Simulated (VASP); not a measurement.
# AgPt6 in VASP: relaxation of the atoms with LDA

Aim: the relaxation of the atoms of AgPt6 with LDA.

All numbers are computed with VASP 6.6.1; they aren't measurements. Logs are shortened: lines on timing, memory, paths and dates and some standing lists are left out, and cuts for length are marked.

## (1) The cell of the first run

The cell holds a slab with vacuum, 7 atoms: a = 2.775 Å, b = 2.775 Å, c = 30.593 Å, α = 90.00°, β = 90.00°, γ = 60.00°.

## (2) Relaxation of the atoms, LDA

INCAR

```
SYSTEM = AgPt6
PREC     = Accurate       ! precision mode
ENCUT    = 520            ! plane-wave cutoff, eV
EDIFF    = 1E-7           ! SCF threshold, eV
ISMEAR   = 0              ! smearing method
SIGMA    = 0.1            ! smearing width, eV
LREAL    = .False.        ! projectors in reciprocal space
LASPH    = .True.         ! aspherical terms in the spheres
NELM     = 100            ! most SCF steps
ALGO     = Normal         ! electronic algorithm
ISIF     = 2              ! what is computed and relaxed
LWAVE    = .False.        ! write WAVECAR
LCHARG   = .False.        ! write CHGCAR
LDIPOL   = .True.       
IDIPOL   = 3            
DIPOL    = 0.5 0.5 0.500
IBRION   = 2              ! ionic algorithm
NSW      = 80             ! ionic steps
EDIFFG   = -0.01          ! ionic threshold
LUSENCCL = .False.
```

KPOINTS

```
Automatic mesh
0
Gamma
  18 18 1
  0 0 0
```

POSCAR

```
AgPt6
1.0
    2.7746870094      0.0000000000      0.0000000000
    1.3873435047      2.4029494377      0.0000000000
    0.0000000000      0.0000000000     30.5931347378
Pt Ag
6 1
Direct
    0.0000000000      0.0000000000      0.2778401126
    0.3333333333      0.3333333333      0.3518934084
    0.6666666667      0.6666666667      0.4259467042
    0.0000000000      0.0000000000      0.5000000000
    0.3333333333      0.3333333333      0.5740532958
    0.6666666667      0.6666666667      0.6481065916
    0.0000000000      0.0000000000      0.7221598874
```

Potentials or basis: VASP PAW LDA potentials, release 64 (Pt, Ag).

On the command line:

```sh
$ cat potpaw_LDA.64/Pt/POTCAR potpaw_LDA.64/Ag/POTCAR > POTCAR
$ mpirun -np 1 vasp_std > vasp.out
```

OUTCAR:

```text
SYSTEM = AgPt6
   PREC = Accurate
   ENCUT = 520
   EDIFF = 1E-7
   ISMEAR = 0
   LREAL = .False.
   LASPH = .True.
   NELM = 100
   ISIF = 2
   IBRION = 2
   NSW = 80
   EDIFFG = -0.01

 ion  position               nearest neighbor table
   1  0.000  0.000  0.278-   2 2.77   2 2.77   2 2.77
   2  0.333  0.333  0.352-   1 2.77   3 2.77   3 2.77   1 2.77   1 2.77   3 2.77
   3  0.667  0.667  0.426-   2 2.77   4 2.77   2 2.77   4 2.77   4 2.77   2 2.77
   4  0.000  0.000  0.500-   3 2.77   5 2.77   3 2.77   5 2.77   5 2.77   3 2.77
   5  0.333  0.333  0.574-   4 2.77   6 2.77   6 2.77   4 2.77   4 2.77   6 2.77
   6  0.667  0.667  0.648-   5 2.77   7 2.77   5 2.77   7 2.77   7 2.77   5 2.77
   7  0.000  0.000  0.722-   6 2.77   6 2.77   6 2.77

  LATTYP: Found a hexagonal cell.
 ALAT       =     2.7746870094
 C/A-ratio  =    11.0257966517

  Lattice vectors:

 A1 = (  -1.3873435047,  -2.4029494377,   0.0000000000)
 A2 = (   2.7746870094,   0.0000000000,   0.0000000000)
 A3 = (   0.0000000000,   0.0000000000,  30.5931347378)

Analysis of symmetry for initial positions (statically):
=====================================================================
 Subroutine PRICEL returns:
 Original cell was already a primitive cell.

 Routine SETGRP: Setting up the symmetry group for a
 hexagonal supercell.

 Subroutine GETGRP returns: Found  6 space group operations
 (whereof  6 operations were pure point group operations)
 out of a pool of 24 trial point group operations.

The static configuration has the point symmetry C_3v.

Analysis of symmetry for dynamics (positions and initial velocities):
=====================================================================
 Subroutine PRICEL returns:
 Original cell was already a primitive cell.

 Routine SETGRP: Setting up the symmetry group for a
 hexagonal supercell.

 Subroutine GETGRP returns: Found  6 space group operations
 (whereof  6 operations were pure point group operations)
 out of a pool of 24 trial point group operations.

The dynamic configuration has the point symmetry C_3v.

 Subroutine INISYM returns: Found  6 space group operations
 (whereof  6 operations are pure point group operations),
 and found     1 'primitive' translations

----------------------------------------------------------------------------------------

                                     Primitive cell

  volume of cell :     203.9777

  direct lattice vectors                    reciprocal lattice vectors
     2.774687009  0.000000000  0.000000000     0.360401010 -0.208077620  0.000000000
[... 129 lines left out ...]
 Gauss-broadening in eV      SIGMA  =   0.10
  energy-cutoff  :      520.00
  volume of cell :      203.98
 maximum number of plane-waves:      5535
 NGX is ok and might be reduce to    24
   NGX = 11   NGY = 11   NGZ =113

 dipolmoment           0.000000      0.000000      0.043021 electrons x Angstroem

--------------------------------------- Ionic step        1  -------------------------------------------

 number of electron      71.0000005 magnetization

 Free energy of the ion-electron system (eV)
  ---------------------------------------------------
  ext. energy  EPLUGINS =         0.00000000
  ---------------------------------------------------
  free energy    TOTEN  =       -47.43077678 eV

  energy without entropy =      -47.36825561  energy(sigma->0) =      -47.39951619

------------------------ aborting loop because EDIFF is reached ----------------------------------------

  FORCE on cell =-STRESS in cart. coord.  units (eV):
  Direction    XX          YY          ZZ          XY          YZ          ZX
  --------------------------------------------------------------------------------------
  -------------------------------------------------------------------------------------
  Total       -6.1886987     -6.1886987     -2.0949411      0.0000000      0.0000000     -0.0000000
  in kB      -48.6101889    -48.6101889    -16.4550724      0.0000000      0.0000000     -0.0000000
  external PRESSURE =     -37.8918167 kB  Pullay stress =       0.0000000 kB
[... 104 lines left out ...]
  FREE ENERGIE OF THE ION-ELECTRON SYSTEM (eV)
  ---------------------------------------------------
  free  energy   TOTEN  =       -47.4437728665 eV

  energy  without entropy=      -47.3815495294  energy(sigma->0) =      -47.41266120

[... ionic steps 4 to 13 ...]

--------------------------------------- Ionic step       14  -------------------------------------------

 number of electron      71.0000000 magnetization

------------------------ aborting loop because EDIFF is reached ----------------------------------------
[... 77 lines left out ...]
--------------------------------------- Ionic step       16  -------------------------------------------

 number of electron      71.0000000 magnetization

 dipolmoment           0.000000      0.000000     -0.032834 electrons x Angstroem

 Free energy of the ion-electron system (eV)
  ---------------------------------------------------
  ext. energy  EPLUGINS =         0.00000000
  ---------------------------------------------------
  free energy    TOTEN  =       -47.45587909 eV

  energy without entropy =      -47.39453537  energy(sigma->0) =      -47.42520723

 E-fermi :   2.9479     XC(G=0):  -7.6397

 val. band max:        2.9459482312   @ k =   0.4444   0.2222   0.0000
 cond. band min:       2.9512058863   @ k =   0.4444   0.2222   0.0000
 fundamental gap:      0.0052576551
 Fermi energy:         2.9478627774

 k-point     1 :       0.0000    0.0000    0.0000
  band No.  band energies     occupation
      1      -7.2183      2.00000
      2      -6.4910      2.00000
      3      -5.6123      2.00000
      4      -4.8336      2.00000
      5      -4.5087      2.00000
      6      -4.2549      2.00000
[... 1069 lines left out ...]
     41       7.2727      0.00000
     42       7.9315      0.00000

 [... further k-points ...]

------------------------ aborting loop because EDIFF is reached ----------------------------------------

 vacuum level on the upper side and lower side of the slab       (xc-potential included)        -0.476         0.404

  FORCE on cell =-STRESS in cart. coord.  units (eV):
  Direction    XX          YY          ZZ          XY          YZ          ZX
  --------------------------------------------------------------------------------------
  -------------------------------------------------------------------------------------
  Total       -4.7082435     -4.7082435     -0.0322074      0.0000000     -0.0000000      0.0000000
  in kB      -36.9817012    -36.9817012     -0.2529784      0.0000000     -0.0000000      0.0000000
  external PRESSURE =     -24.7387936 kB  Pullay stress =       0.0000000 kB
[... 22 lines left out ...]
  FREE ENERGIE OF THE ION-ELECTRON SYSTEM (eV)
  ---------------------------------------------------
  free  energy   TOTEN  =       -47.4558790860 eV

  energy  without entropy=      -47.3945353695  energy(sigma->0) =      -47.42520723

 reached required accuracy - stopping structural energy minimisation

 vacuum level on the upper side and lower side of the slab         8.045         8.939
```

OSZICAR:

```text
N       E                     dE             d eps       ncg     rms          rms(c)
DAV:   1     0.487227421331E+03    0.48723E+03   -0.34200E+04  3116   0.151E+03
DAV:   2    -0.228323083289E+02   -0.51006E+03   -0.48820E+03  3648   0.321E+02
DAV:   3    -0.489898520064E+02   -0.26158E+02   -0.24594E+02  3778   0.639E+01
[... 307 lines left out ...]
DAV:   6    -0.474558793239E+02    0.88027E-06   -0.10434E-05  3696   0.171E-02    0.590E-03
DAV:   7    -0.474558793745E+02   -0.50604E-07   -0.25025E-06  3478   0.880E-03    0.675E-03
DAV:   8    -0.474558796357E+02   -0.26121E-06   -0.15559E-06  2250   0.675E-03    0.848E-03
DAV:   9    -0.474558791020E+02    0.53370E-06   -0.35655E-06  1920   0.105E-02    0.114E-03
DAV:  10    -0.474558790860E+02    0.16065E-07   -0.14211E-07  1770   0.233E-03
  16 F= -.47455879E+02 E0= -.47425207E+02  d E =-.775869E-05
```

Wall time 42 min (1 × NVIDIA H100 80GB with 1 thread of AMD EPYC 7R13 (Zen 3), shared host); peak memory 1.6 GiB.

What came out:

```
Free energy                  : -47.4559 eV
Energy gained by relaxing    : 3.6 meV/atom
Ionic steps                  : 16
Largest force after relaxing : 0.005 eV/Å
Band gap on the k mesh       : zero (an odd number of electrons rules out a gap without spin polarisation)
```

Forces in eV/Å, atoms in the order of the input:
```
Pt   0.000  0.000 -0.002
Pt   0.000  0.000 -0.005
Pt   0.000  0.000  0.001
Pt   0.000  0.000 -0.002
Pt   0.000  0.000  0.005
Pt   0.000  0.000  0.003
Ag   0.000  0.000 -0.001
```

Step by step:
```tsv
step	energy change (eV)	largest force (eV/Å)	pressure (GPa)
1	0.0000	0.2272	-3.79
2	-0.0074	0.1704	-3.77
3	-0.0130	0.1834	-3.71
4	-0.0175	0.1171	-3.54
5	-0.0181	0.1391	-3.44
6	-0.0209	0.0831	-3.22
7	-0.0216	0.1173	-3.01
8	-0.0233	0.1081	-2.74
9	-0.0233	0.1176	-2.71
10	-0.0246	0.0511	-2.56
11	-0.0247	0.0531	-2.51
12	-0.0251	0.0198	-2.46
13	-0.0251	0.0110	-2.48
14	-0.0251	0.0119	-2.47
15	-0.0251	0.0114	-2.47
16	-0.0251	0.0050	-2.47
```

Final structure:
```
Pt Ag
1.0
     2.77469    0.00000    0.00000
     1.38734    2.40295    0.00000
     0.00000    0.00000   30.59313
Pt Ag
6 1
Cartesian
  1.3873 2.4029 8.5929
  1.3873 0.8010 10.8393
  2.7747 1.6020 13.0555
  1.3873 2.4029 15.2710
  1.3873 0.8010 17.5002
  2.7747 1.6020 19.7593
  0.0000 0.0000 22.0577
```

Levels at points of the mesh, in eV from the Fermi level:
| k point | band 32 | band 33 | band 34 | band 35 | band 36 | band 37 | band 38 | band 39 |
| --- | --- | --- | --- | --- | --- | --- | --- | --- |
| (0.00, 0.00, 0.00) | -1.69 | -1.69 | -1.40 | -1.40 | -0.90 | -0.90 | -0.34 | -0.34 |
| (0.50, 0.00, 0.00) | 0.18 | 0.29 | 0.31 | 0.42 | 0.55 | 1.56 | 2.04 | 2.49 |

Caveat: the highest band is partly filled, so the run has too few bands; spin-orbit coupling is left out, which moves the levels of the heavy elements.
